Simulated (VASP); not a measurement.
Wanted: the native input for a VASP 6.6.1 run.

* Task: single point
* Functional: PBE
* Potentials or basis: VASP PAW PBE potentials, release 64 (Ga_d, P)
* Cutoff: 500 eV
* k mesh: 8 × 8 × 8
* Occupations: gaussian, width 0.02 eV
* Spin: no spin polarisation
* Dipole correction: no
* Further INCAR settings: ALGO = Normal; EDIFF = 1e-06; NBANDS = 16

The structure of GaP lies in POSCAR:

```
GaP
1.0
    0.0000000000      2.7527919388      2.7527919388
    2.7527919388      0.0000000000      2.7527919388
    2.7527919388      2.7527919388      0.0000000000
Ga P
1 1
Direct
    0.0000000000      0.0000000000      0.0000000000
    0.7500000000      0.7500000000      0.7500000000
```

One way to write it, as run:

INCAR

```
PREC     = Accurate       # precision mode
ENCUT    = 500            # plane-wave cutoff, eV
EDIFF    = 1E-6           # SCF threshold, eV
ISMEAR   = 0              # smearing method
SIGMA    = 0.02           # smearing width, eV
LREAL    = False          # projectors in reciprocal space
LASPH    = True           # aspherical terms in the spheres
NELM     = 120            # most SCF steps
ALGO     = Normal         # electronic algorithm
ISIF     = 2              # what is computed and relaxed
LWAVE    = False          # write WAVECAR
LCHARG   = False          # write CHGCAR
GGA      = PE             # functional
NBANDS   = 16             # bands
GGA_COMPAT= False
```

KPOINTS

```
regular mesh
0
Gamma
  8 8 8
```

Potentials or basis: VASP PAW PBE potentials, release 64 (Ga_d, P).

Run with:

```sh
$ cat potpaw_PBE.64/Ga_d/POTCAR potpaw_PBE.64/P/POTCAR > POTCAR
$ mpirun -np 1 vasp_std > vasp.out
```

It gave:

| Quantity | Value |
| --- | --- |
| Pressure | -0.1 GPa |
| Band gap on the k mesh | 1.58 eV |

Run time: 31 s on 1 thread of Intel Xeon 8259CL, with other jobs on the host, peak memory 0.16 GiB.
